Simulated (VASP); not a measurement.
Runs of VASP 6.6.1 on ZrMo2C2. The structure is that of space group P4/nmm (No. 129), or close to it. The cells are those of the table. 

| cell | k mesh | gap on the mesh (eV) | pressure (GPa) | largest force (eV/Å) |
| --- | --- | --- | --- | --- |
| a = 4.164, b = 4.164, c = 7.267 Å, 10 atoms | 4 × 4 × 4 | none | 0.5 | 0.03 |
| a = 4.163, b = 4.163, c = 7.267 Å, 10 atoms | 10 × 10 × 6 | none | 0.4 | (a) |
| a = 4.155, b = 4.155, c = 7.322 Å, 10 atoms | 4 × 4 × 2 | none | 0.3 | (b) |
| a = 4.052, b = 4.052, c = 9.077 Å, 10 atoms | 4 × 4 × 2 | none | -24.7 | 2.41 |

Alike in all rows: task single point; level PBE; potentials or basis VASP PAW PBE potentials, release 64 (Zr_sv, Mo_sv, C); no spin polarisation; cutoff (eV) 520; smearing gaussian 0.1 eV.

Fill in the values left out.

(a) 0.01; (b) 0.02.

Caveats: some runs use coarse meshes; forces of over 1 eV/Å act on the atoms, so gaps and moduli don't describe the material at rest (some runs).

A k mesh can miss the band edges, and the runs leave out spin-orbit coupling on Mo, Zr.

A gap of «none» marks levels without a gap at the run's occupations.

Time and hardware: 4 timed runs behind this (PBE single point; inputs of 10 atoms) took 3.1 to 14 min of wall time each, on one MPI rank of AMD EPYC 7571 or Intel Xeon 6975P-C. Launch command: `mpirun -np 1 vasp_std > vasp.out`. The hosts were shared, so the times are rough.
